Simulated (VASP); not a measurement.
# Al12H3C: single point with PBE

Al12H3C, a slab with vacuum:

```
Al C H
1.0
     5.72757    0.00000    0.00000
     2.86378    4.96022    0.00000
     0.00000    0.00000   16.67654
Al C H
12 1 3
Direct
  0.16667 0.16667 0.05996
  0.66667 0.16667 0.05996
  0.16667 0.66667 0.05996
  0.66667 0.66667 0.05996
  0.84670 0.32801 0.19872
  0.34046 0.32764 0.20029
  0.84355 0.82956 0.20312
  0.34302 0.83072 0.19966
  0.03051 0.98375 0.34104
  0.58338 0.94862 0.34727
  0.02918 0.46666 0.34345
  0.53000 0.48182 0.33039
  0.26143 0.13117 0.41820
  0.91973 0.80132 0.41220
  0.28031 0.26979 0.46086
  0.23604 0.98982 0.45781
```

```yaml
Program: VASP 6.6.1
Task: single point
Functional: PBE
Potentials_or_basis: VASP PAW PBE potentials, release 64 (Al, C, H)
Cutoff: 520 eV
k_mesh: 3 × 3 × 1
Occupations: fermi-dirac, width 0.05 eV
Spin: no spin polarisation
```

| Quantity | Value |
| --- | --- |
| Largest force | 0.294 eV/Å |
| Band gap on the k mesh | zero (an odd number of electrons rules out a gap without spin polarisation) |

Forces on the atoms (eV/Å):
```
Al   0.054 -0.009  0.059
Al   0.004 -0.024  0.068
Al   0.096 -0.098  0.224
Al   0.059 -0.017  0.009
Al   0.002 -0.007 -0.016
Al   0.017 -0.010 -0.008
Al   0.022 -0.008  0.044
Al   0.009  0.006  0.025
Al   0.046  0.014  0.040
Al  -0.011  0.020  0.030
Al   0.015  0.014 -0.045
Al   0.006 -0.013  0.004
C   -0.093 -0.002 -0.071
H   -0.020  0.018 -0.293
H   -0.084  0.071 -0.065
H   -0.123  0.043 -0.006
```

Levels at points of the mesh, in eV from the Fermi level:
```
           k point  band 17  band 18  band 19  band 20  band 21  band 22  band 23  band 24  band 25  band 26
(0.00, 0.00, 0.00)    -2.90    -2.77    -2.03    -1.66    -1.31    -0.64    -0.39     0.32     0.36     0.89
```

It took 4.7 min on 1 thread of Intel Xeon 8481C, on a shared host, peak memory 0.65 GiB.

Caveat: the k points lie up to 0.42 Å⁻¹ apart, too coarse for converged energies and pressures of a metal; there is no dipole correction, which matters where the two faces differ.
